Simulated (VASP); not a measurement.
Write the native input for VASP 6.6.1 that does the following.

| Property | Result |
| --- | --- |
| Task | single point |
| Functional | PBE |
| Potentials or basis | VASP PAW PBE potentials, release 64 (Ga_d, P) |
| Cutoff | 450 eV |
| k mesh | 7 × 7 × 7 |
| Occupations | gaussian, width 0.02 eV |
| Spin | no spin polarisation |
| Further INCAR settings | ALGO = Normal; EDIFF = 1e-07 |

The structure of GaP lies in POSCAR:

```
GaP
1.0
    0.0000000000      2.7252500000      2.7252500000
    2.7252500000      0.0000000000      2.7252500000
    2.7252500000      2.7252500000      0.0000000000
Ga P
1 1
Direct
   -0.0072580000      0.0042610000      0.0006400000
    0.7428600000      0.7497580000      0.7530010000
```

This cell differs from its parent crystal: atoms moved at random.

These files were run (other wordings do the same):

INCAR

```
SYSTEM = GaP
ALGO = Normal ; EDIFF = 1E-7
ENCUT = 450 ; ISIF = 2
ISMEAR = 0 ; LASPH = .True.
LCHARG = .False. ; LREAL = .False.
LWAVE = .False. ; NELM = 100
PREC = Accurate ; SIGMA = 0.02
```

KPOINTS

```
k-points
0
Gamma
  7 7 7
```

Potentials or basis: VASP PAW PBE potentials, release 64 (Ga_d, P).

Launch:

```bash
$ cat potpaw_PBE.64/Ga_d/POTCAR potpaw_PBE.64/P/POTCAR > POTCAR
$ mpirun -np 1 vasp_std > vasp.out
```

It gave:

The pressure is 2.4 GPa, the largest force is 0.153 eV/Å and the band gap on the k mesh is 1.55 eV (least direct gap 1.79 eV).

Caveat: the cell differs from its parent crystal (atoms moved at random); an odd mesh through Γ misses points on the zone boundary, where band edges can lie.

It took 79 s on 1 thread of Intel(R) Xeon(R) Platinum 8488C (Sapphire Rapids), with other jobs on the host, peak memory 0.21 GiB.
